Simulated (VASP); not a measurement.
# H: single point with LDA

H:

```
H
1.0
    -1.40477    1.41443    1.93155
     1.41443   -1.40477    1.93155
     1.41183    1.41183   -1.92448
H
2
Direct
  0.90020 0.90020 0.00000
  0.09980 0.09980 0.00000
```

This cell differs from its parent crystal: equal xy, yz and zx engineering shears of +0.5 %.

* Program: VASP 6.6.1
* Task: single point
* Functional: LDA
* Potentials or basis: VASP PAW LDA potentials, release 64 (H)
* Cutoff: 500 eV
* k mesh: 10 × 10 × 10
* Occupations: gaussian, width 0.01 eV
* Spin: no spin polarisation

```
Pressure               : -0.4 GPa
Largest force          : 0.020 eV/Å
Band gap on the k mesh : 7.15 eV (least direct gap 7.72 eV)
```

Forces on the atoms (eV/Å):
```
H    0.000  0.000 -0.020
H    0.000  0.000  0.020
```

Stress tensor (GPa, compression positive):
```
-0.40 -0.01 -0.03
-0.01 -0.40 -0.03
-0.03 -0.03 -0.30
```

Levels at points of the mesh, in eV from the valence-band top:
| k point | band 1 | band 2 | band 3 | band 4 |
| --- | --- | --- | --- | --- |
| (0.00, 0.00, 0.00) | -4.80 | 16.50 | 19.03 | 27.33 |
| (0.50, 0.00, 0.00) | -1.56 | 7.15 | 19.38 | 20.61 |
| (0.50, 0.50, 0.00) | -0.75 | 10.08 | 14.07 | 17.03 |
| (0.00, 0.00, 0.50) | -0.80 | 10.01 | 14.16 | 17.07 |
| (0.50, 0.00, 0.50) | -1.52 | 7.20 | 19.32 | 20.49 |
| (0.50, 0.50, 0.50) | 0.00 | 7.72 | 15.58 | 18.27 |

Run time: 24 s on 1 thread of Intel Xeon 8481C (shared host), peak memory 0.13 GiB.

Caveat: the cell differs from its parent crystal (equal xy, yz and zx engineering shears of +0.5 %). A k mesh can miss the band edges.
